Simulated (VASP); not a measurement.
# CuSi16Ni16 (a cell with a defect) in VASP: single point with PBE

Aim: the single point of CuSi16Ni16 (a cell with a defect) with PBE.

Program: VASP 6.6.1. These are calculated values, not measurements. Logs are shortened: lines on timing, memory, paths and dates and some standing lists are left out, and cuts for length are marked.

**1. The cell of the first run**

The cell holds a defect, 33 atoms: a = 8.324 Å, b = 8.324 Å, c = 8.324 Å, α = 103.76°, β = 131.83°, γ = 95.47°.

**2. Single point, PBE**

Contents of INCAR:

```
SYSTEM = CuSi16Ni16
PREC = Accurate ; ENCUT = 520
EDIFF = 1E-6 ; ISMEAR = 1
SIGMA = 0.1 ; LREAL = Auto
LASPH = .TRUE. ; NELM = 80
ALGO = Normal ; ISIF = 2
LWAVE = .FALSE. ; LCHARG = .TRUE.
GGA = PE ; LELF = .TRUE.
LVHAR = .TRUE. ; NBANDS = 140
```

Contents of KPOINTS:

```
regular mesh
0
G
  2 2 2
  0 0 0
```

Contents of POSCAR:

```
CuSi16Ni16
1.0
   -5.1384089300      3.3970617500      5.5985038700
    5.1384089300     -3.3970617500      5.5985038700
    5.1384089300      3.3970617500     -5.5985038700
Si Ni Cu
16 16 1
Direct
    0.1759099000      0.2018244400      0.7851128600
    0.1585956100      0.6987322900      0.2432700800
    0.6651918200      0.2019343600      0.2776258800
    0.6632575800      0.7168552900      0.7973611300
    0.3474240100      0.2994632500      0.2136600900
    0.2092385900      0.7059779600      0.7521240200
    0.8267514800      0.2940794700      0.7170832200
    0.8411591500      0.7949576700      0.2084770600
    0.3406522000      0.1190785800      0.5399197400
    0.3371486200      0.5958835500      0.0556227100
    0.8442660000      0.1212407500      0.0457481900
    0.7905643400      0.5991381500      0.4977952300
    0.1694892000      0.3788679300      0.4584446300
    0.1865510700      0.9073687000      0.9769014700
    0.6694674000      0.3707232800      0.9470346900
    0.6613609700      0.8701391800      0.4494378800
    0.4847190200      0.1033297500      0.8856455700
    0.4666487100      0.6063718600      0.4015685000
    0.9762230900      0.1028174700      0.3860431700
    0.9598070300      0.5943003800      0.8577099700
    0.0393174700      0.3976978700      0.1200199100
    0.0149321300      0.9005758700      0.6054531400
    0.5317167700      0.4052221100      0.6161776600
    0.5463149300      0.8993211900      0.1282250600
    0.0298277500      0.4089897400      0.6264667600
    0.0347890900      0.9163897100      0.1190242100
    0.5305638300      0.3994050600      0.1130639200
    0.5711851100      0.9342487900      0.6446502800
    0.4731515300      0.0913217900      0.3694510900
    0.4784093000      0.5809263100      0.8787649300
    0.9800807500      0.0935468500      0.8735882100
    0.9401350600      0.5704453000      0.3392932600
    0.2766403200      0.8215679100      0.5881604800
```

Potentials or basis: VASP PAW PBE potentials, release 64 (Si, Ni, Cu).

Command:

```
cat potpaw_PBE.64/Si/POTCAR potpaw_PBE.64/Ni/POTCAR potpaw_PBE.64/Cu/POTCAR > POTCAR
mpirun -np 1 vasp_std > vasp.out
```

OUTCAR:

```text
SYSTEM = CuSi16Ni16
   PREC = Accurate
   ENCUT = 520
   EDIFF = 1E-6
   ISMEAR = 1
   LREAL = Auto
   LASPH = .TRUE.
   NELM = 80
   ISIF = 2
   GGA = PE

 ion  position               nearest neighbor table
   1  0.176  0.202  0.785-  27 2.25  22 2.29  25 2.35  19 2.36  31 2.38  17 2.42   5 2.65   7 2.79
                            10 3.04   9 3.12
   2  0.159  0.699  0.243-  33 2.21  20 2.26  26 2.29  18 2.29  21 2.29  32 2.66  28 2.66   8 2.68
                            10 2.84
   3  0.665  0.202  0.278-  27 2.28  24 2.29  25 2.34  17 2.35  29 2.38  19 2.42   5 2.58   7 2.77
                            12 3.05  11 3.13
   4  0.663  0.717  0.797-  26 2.31  18 2.34  30 2.35  28 2.35  23 2.37   8 2.52  20 2.54  33 2.82
                            11 3.07
   5  0.347  0.299  0.214-  29 2.32  31 2.33  18 2.35  27 2.35  23 2.42  21 2.43   3 2.58   1 2.65
                            14 2.99  12 3.04  10 3.04
   6  0.209  0.706  0.752-  33 2.16  30 2.24  24 2.30  14 2.32  25 2.33  32 2.35  22 2.35  10 2.46
                            12 2.47  20 2.90  13 3.01
   7  0.827  0.294  0.717-  20 2.28  29 2.29  31 2.31  21 2.35  23 2.38  25 2.47   3 2.77   1 2.79
                            15 2.95
   8  0.841  0.795  0.208-  30 2.33  32 2.33  19 2.33  24 2.39  22 2.41  26 2.41   4 2.52   2 2.68
                            33 2.72
   9  0.341  0.119  0.540-  29 2.29  17 2.31  19 2.35  28 2.40  23 2.41  26 2.46  15 2.55  33 2.66
                            13 2.68   1 3.12
  10  0.337  0.596  0.056-  18 2.28  27 2.31  20 2.38  30 2.41   6 2.46  25 2.48  16 2.59  24 2.61
                             2 2.84  14 3.01  12 3.03   1 3.04   5 3.04
  11  0.844  0.121  0.046-  17 2.29  19 2.31  31 2.33  28 2.34  26 2.35  21 2.36  13 2.59  15 2.63
                             4 3.07   3 3.13
  12  0.791  0.599  0.498-  18 2.26  27 2.29  20 2.32  32 2.33   6 2.47  25 2.49  22 2.53  16 2.59
                            10 3.03   5 3.04   3 3.05  14 3.06
  13  0.169  0.379  0.458-  21 2.30  23 2.31  25 2.33  19 2.36  32 2.45  30 2.46  11 2.59   9 2.68
                             6 3.01
  14  0.187  0.907  0.977-  26 2.23  29 2.29  31 2.29   6 2.32  24 2.37  22 2.37  20 2.58   5 2.99
                            10 3.01  12 3.06
  15  0.669  0.371  0.947-  23 2.28  27 2.31  17 2.31  32 2.32  21 2.32  30 2.39   9 2.55  11 2.63
                             7 2.95
  16  0.661  0.870  0.449-  28 2.19  22 2.24  24 2.25  18 2.38  29 2.46  31 2.53  10 2.59  12 2.59
[... 21 lines left out ...]
  27  0.531  0.399  0.113-   1 2.25   3 2.28  12 2.29  15 2.31  10 2.31   5 2.35  32 2.54  17 2.54
                            30 2.58  18 2.99
  28  0.571  0.934  0.645-  16 2.19  33 2.22  11 2.34   4 2.35   9 2.40  31 2.50  29 2.60  18 2.62
                             2 2.66  17 2.70
  29  0.473  0.091  0.369-  14 2.29   7 2.29   9 2.29   5 2.32   3 2.38  16 2.46  28 2.60  23 2.67
                            26 2.68  24 2.69
  30  0.478  0.581  0.879-   6 2.24   8 2.33   4 2.35  15 2.39  10 2.41  13 2.46  27 2.58  23 2.65
                            24 2.68  25 2.74
  31  0.980  0.094  0.874-  14 2.29   7 2.31  11 2.33   5 2.33   1 2.38  28 2.50  16 2.53  21 2.61
                            26 2.62  22 2.63
  32  0.940  0.570  0.339-  15 2.32   8 2.33  12 2.33   6 2.35  33 2.36  13 2.45  27 2.54   2 2.66
                            21 2.66  25 2.72  22 2.79
  33  0.277  0.822  0.588-   6 2.16   2 2.21  28 2.22  17 2.32  32 2.36  22 2.42   9 2.66   8 2.72
                             4 2.82

  LATTYP: Found a body centered orthorhombic cell.
 ALAT       =     6.7941235000
 B/A-ratio  =     1.5126039231
 C/A-ratio  =     1.6480430095

  Lattice vectors:

 A1 = (   5.1384089300,   3.3970617500,   5.5985038700)
 A2 = (  -5.1384089300,  -3.3970617500,   5.5985038700)
 A3 = (   5.1384089300,  -3.3970617500,  -5.5985038700)

Analysis of symmetry for initial positions (statically):
=====================================================================
 Subroutine PRICEL returns:
 Original cell was already a primitive cell.

 Routine SETGRP: Setting up the symmetry group for a
 body centered orthorhombic supercell.

 Subroutine GETGRP returns: Found  1 space group operations
 (whereof  1 operations were pure point group operations)
 out of a pool of  8 trial point group operations.

The static configuration has the point symmetry C_1 .

Analysis of symmetry for dynamics (positions and initial velocities):
=====================================================================
 Subroutine PRICEL returns:
 Original cell was already a primitive cell.

 Routine SETGRP: Setting up the symmetry group for a
 body centered orthorhombic supercell.

[... 101 lines left out ...]
 generate k-points for:    2    2    2

 Generating k-lattice:

  Cartesian coordinates                     Fractional coordinates (reciprocal lattice)
     0.000000000  0.073593010  0.044654787     0.500000000  0.000000000  0.000000000
     0.048653193  0.000000000  0.044654787     0.000000000  0.500000000  0.000000000
     0.048653193  0.073593010  0.000000000     0.000000000  0.000000000  0.500000000

  Length of vectors
     0.086081248  0.066039255  0.088221677

  Shift w.r.t. Gamma in fractional coordinates (k-lattice)
     0.000000000  0.000000000  0.000000000

 Subroutine IBZKPT returns following result:
 ===========================================

 Found      8 irreducible k-points:

 Following reciprocal coordinates:
            Coordinates               Weight
  0.000000  0.000000  0.000000      1.000000
  0.500000  0.000000  0.000000      1.000000
  0.000000  0.500000  0.500000      1.000000
  0.000000  0.500000  0.000000      1.000000
  0.500000  0.000000  0.500000      1.000000
  0.500000  0.500000  0.000000      1.000000
  0.000000  0.000000  0.500000      1.000000
  0.500000  0.500000  0.500000      1.000000
   k-points           NKPTS =      8   k-points in BZ     NKDIM =      8   number of bands    NBANDS=    140
   number of dos      NEDOS =    301   number of ions     NIONS =     33
   total plane-waves  NPLWV = 262144
   dimension x,y,z NGX =    64 NGY =   64 NGZ =   64
   dimension x,y,z NGXF=   128 NGYF=  128 NGZF=  128
   ions per type =              16  16   1
   NGX,Y,Z   is equivalent  to a cutoff of  12.78, 12.78, 12.78 a.u.
   NGXF,Y,Z  is equivalent  to a cutoff of  25.56, 25.56, 25.56 a.u.
 SYSTEM =  CuSi16Ni16
   PREC   = accura    normal or accurate (medium, high low for compatibility)
   ISTART =      0    job   : 0-new  1-cont  2-samecut
   ICHARG =      2    charge: 1-file 2-atom 10-const
   ISPIN  =      1    spin polarized calculation?
   LNONCOLLINEAR =      F non collinear calculations
   LSORBIT =      F    spin-orbit coupling
   LASPH  =      T    aspherical Exc in radial PAW
   ENCUT  =  520.0 eV  38.22 Ry    6.18 a.u.  15.48 15.48 15.48*2*pi/ulx,y,z
   NELM   =     80;   NELMIN=  2; NELMDL= -5     # of ELM steps
   EDIFF  = 0.1E-05   stopping-criterion for ELM
   LREAL  =      T    real-space projection
   EDIFFG = 0.1E-04   stopping-criterion for IOM
   NSW    =      0    number of steps for IOM
   IBRION =     -1    ionic relax: 0-MD 1-quasi-New 2-CG
   NFREE  =      0    steps in history (QN), initial steepest desc. (CG)
   ISIF   =      2    stress and relaxation
   ISYM   =      2    0-nonsym 1-usesym 2-fastsym
   POTIM  = 0.5000    time-step for ionic-motion
   TEBEG  =    0.0;   TEEND  =   0.0 temperature during run
   PSTRESS=    0.0 pullay stress
   NELECT =     235.0000    total number of electrons
   NUPDOWN=      -1.0000    fix difference up-down
   EMIN   =  10.00;   EMAX   =-10.00  energy-range for DOS
   EFERMI =   0.00;   METHOD = LEGACY
   ISMEAR =     1;   SIGMA  =   0.10  broadening in eV -4-tet -1-fermi 0-gaus
   EFERMI_NEDOS =   21; number of points for ismear=-14 and -15
   IALGO  =     38    algorithm
   IMIX   =      4    mixing-type and parameters
     AMIX     =   0.40;   BMIX     =  1.00
     AMIX_MAG =   1.60;   BMIX_MAG =  1.00
  volume/ion in A,a.u.               =      11.85        79.94
  Fermi-wavevector in a.u.,A,eV,Ry     =   1.381686  2.611008 25.974295  1.909057
  Thomas-Fermi vector in A             =   2.506447
   LORBIT       =      0    0 simple, 1 ext, 2 COOP (PROOUT), +10 PAW based schemes
   GGA     = PE    functional components
   LHFCALC =     F    Hartree Fock is set to
   AEXX    =    0.0000 exact exchange contribution
   IVDW    =     0    specifies the selected vdW correction
   LEPSILON=     F    determine dielectric tensor
   LRPA    =     F    only Hartree local field effects (RPA)
 non-spin polarized calculation
 Methfessel and Paxton  Order N= 1 SIGMA  =   0.10
  energy-cutoff  :      520.00
  volume of cell :      390.90
 maximum number of plane-waves:     10543
 NGX is ok and might be reduce to    64
   NGX = 31   NGY = 31   NGZ = 31

 number of electron     235.0000000 magnetization

 Free energy of the ion-electron system (eV)
  ---------------------------------------------------
  ext. energy  EPLUGINS =         0.00000000
  ---------------------------------------------------
  free energy    TOTEN  =      -190.59062806 eV

  energy without entropy =     -190.58998323  energy(sigma->0) =     -190.59041312

 E-fermi :  10.6323     XC(G=0): -12.3300

 val. band max:       10.6180658119   @ k =   0.5000   0.0000   0.5000
 cond. band min:      10.7568538656   @ k =   0.5000   0.0000   0.5000
 fundamental gap:      0.1387880537
 Fermi energy:        10.6322712811

 k-point     1 :       0.0000    0.0000    0.0000
  band No.  band energies     occupation
      1      -2.6525      2.00000
      2      -1.0442      2.00000
      3      -0.3711      2.00000
      4       0.1217      2.00000
      5       0.5334      2.00000
      6       0.8752      2.00000
[... 1045 lines left out ...]
    128      13.0178      0.00000
    129      13.0763      0.00000
 [bands above 129 left out]

------------------------ aborting loop because EDIFF is reached ----------------------------------------

  FORCE on cell =-STRESS in cart. coord.  units (eV):
  Direction    XX          YY          ZZ          XY          YZ          ZX
  --------------------------------------------------------------------------------------
  -------------------------------------------------------------------------------------
  Total       19.6470246     15.9677856     14.6500528      3.1970863      0.6183734     -2.1891395
  in kB       80.5273286     65.4472187     60.0462227     13.1039090      2.5345292     -8.9726339
  external PRESSURE =      68.6735900 kB  Pullay stress =       0.0000000 kB

 VOLUME and BASIS-vectors are now :
 -----------------------------------------------------------------------------
  energy-cutoff  :      520.00
  volume of cell :      390.90
      direct lattice vectors                 reciprocal lattice vectors
    -5.138408930  3.397061750  5.598503870     0.000000000  0.147186020  0.089309575
     5.138408930 -3.397061750  5.598503870     0.097306385  0.000000000  0.089309575
     5.138408930  3.397061750 -5.598503870     0.097306385  0.147186020  0.000000000

 POSITION                                       TOTAL-FORCE (eV/Angst)
 -----------------------------------------------------------------------------------
      4.16739      2.57904     -2.28071         0.077194     -0.288225     -0.192293
      4.02546     -1.00847      3.43781        -0.121243      0.128224     -0.080814
     -0.95385      2.51683      3.30032        -0.104829      0.431205     -0.046480
      4.37257      2.52661      3.26254        -0.333155     -0.301929      0.077203
      0.85143      0.88874      2.42542         0.356956     -0.186920     -0.295992
      6.41717      0.86756      0.91307        -0.412752      0.064654     -0.297117
[... 25 lines left out ...]
     -0.15619      2.40846      6.55746        -0.021049     -0.202912     -0.144293
      5.82227      0.14686      2.85550         0.157008     -0.056012      0.211040
 -----------------------------------------------------------------------------------
    total drift:                               -0.004248      0.001778     -0.003442

  FREE ENERGIE OF THE ION-ELECTRON SYSTEM (eV)
  ---------------------------------------------------
  free  energy   TOTEN  =      -190.5906280562 eV

  energy  without entropy=     -190.5899832344  energy(sigma->0) =     -190.59041312
```

Wall time 62 min (1 thread of Intel Xeon 8259CL, shared host); peak memory 0.75 GiB.

What came out:

| Item | Value |
| --- | --- |
| Free energy | -190.5906 eV |
| Pressure | 6.9 GPa |
| Largest force | 0.633 eV/Å |
| Band gap on the k mesh | zero (an odd number of electrons rules out a gap without spin polarisation) |

Forces on the atoms (eV/Å):
```
Si   0.077 -0.288 -0.192
Si  -0.121  0.128 -0.081
Si  -0.105  0.431 -0.046
Si  -0.333 -0.302  0.077
Si   0.357 -0.187 -0.296
Si  -0.413  0.065 -0.297
Si  -0.372 -0.028  0.264
Si   0.362  0.025  0.041
Si  -0.389 -0.175 -0.061
Si  -0.360 -0.202  0.200
Si  -0.385 -0.232  0.013
Si  -0.168  0.176  0.136
Si   0.289  0.141 -0.052
Si   0.470 -0.155 -0.265
Si   0.397  0.136  0.021
Si   0.610  0.147  0.090
Ni   0.139  0.129  0.063
Ni  -0.389  0.036 -0.198
Ni  -0.275 -0.085 -0.251
Ni   0.002 -0.024  0.103
Ni   0.156 -0.003  0.134
Ni  -0.044 -0.040 -0.008
Ni   0.147 -0.125  0.062
Ni  -0.003 -0.002  0.046
Ni  -0.021  0.094  0.198
Ni   0.078  0.111 -0.315
Ni   0.194  0.038 -0.073
Ni  -0.073  0.168  0.246
Ni   0.009  0.095  0.093
Ni  -0.009  0.249  0.007
Ni   0.037 -0.063  0.274
Ni  -0.021 -0.203 -0.144
Cu   0.157 -0.056  0.211
```

Caveat: the k points lie up to 0.54 Å⁻¹ apart, too coarse for converged energies and pressures of a metal.

The gap in the log of VASP goes by the Fermi energy; the results here count the filled bands.